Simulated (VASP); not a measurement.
Runs of VASP 6.6.1 on PbO (rocksalt type). The structure is that of space group Fm-3m (No. 225), or close to it. The cells are those of the table. 

```tsv
task	cell	cutoff (eV)	gap on the mesh (eV)	pressure (GPa)
relaxation of cell and atoms	relaxed from a = 3.271 Å, angles 60.0°, 2 atoms	600	0.42	0.0
single point	a = 3.647 Å, angles 60.0°, 2 atoms	520	0.52	(a)
electric field gradients	a = 3.759 Å, angles 60.0°, 2 atoms	520	0.35	-2.5
single point	a = 3.723 Å, angles 60.0°, 2 atoms	520	(b)	-0.1
single point	a = 3.759 Å, angles 60.0°, 2 atoms	520	0.35	-2.5
```

Alike in all rows: level PBE; potentials or basis VASP PAW PBE potentials, release 64 (Pb_d, O); no spin polarisation; k mesh 12 × 12 × 12; smearing fermi-dirac 0.05 eV.

Problem. Fill in the values left out.

Solution. (a) 6.0; (b) 0.41.

Caveats: spin-orbit coupling is left out, which moves the levels of the heavy elements.

A k mesh can miss the band edges, and the runs leave out spin-orbit coupling on Pb.

Run times: 5 timed runs behind this (inputs of 2 atoms) took 17 to 58 s of wall time each (median 20 s), on one MPI rank of Intel Xeon 6975P-C (Granite Rapids). The hosts were shared with other jobs, which can slow a run.
